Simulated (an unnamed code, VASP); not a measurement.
Zn: VASP beside the unnamed code

```
Zn
1.0
     5.34443    0.00000    0.00000
    -2.67221    4.62841    0.00000
     0.00000    0.00000    4.27154
Zn
6
Direct
  0.65574 0.82787 0.25000
  0.17213 0.34426 0.25000
  0.82787 0.17213 0.75000
  0.34426 0.17213 0.75000
  0.82787 0.65574 0.75000
  0.17213 0.82787 0.25000
```

Alike in both runs: functional PBE; k mesh 6 × 6 × 8; occupations gaussian, width 0.1 eV; no spin polarisation.

The unnamed code relaxed the structure, and its values are those at the end. VASP's run is a single point on that final structure, the one shown.

|  | VASP | unnamed code |
| --- | --- | --- |
| version | VASP 6.6.1 | unnamed code |
| potentials or method | VASP PAW PBE potentials, release 64 (Zn), cutoff 520 eV | scalar-relativistic, plane waves, PAW |
| valence electrons in the cell | 72 | 72 |

|  | VASP | unnamed code | unnamed code less VASP |
| --- | --- | --- | --- |
| gap on the k mesh at the Fermi level (eV) | none | none | - |
| pressure (GPa) | 0.2 | 0.0 | -0.24 |

A gap of «none» marks a metal or a gap that the smearing closes.

Cost of the runs:

- unnamed code: 46 s of wall time on 2 threads of an Intel Xeon at 2.5 GHz (Skylake/Cascade Lake), started by `dft run input.yaml --threads 2 --pin off --max-ram 5120MiB --backend cpu --events-out ev --progress --plain --runs-dir out`.

Each run was timed once on a shared host, so it is rough. The unnamed code's time covers its whole relaxation, of 4 steps. The unnamed code was a development build. These times show the scale of the cost.
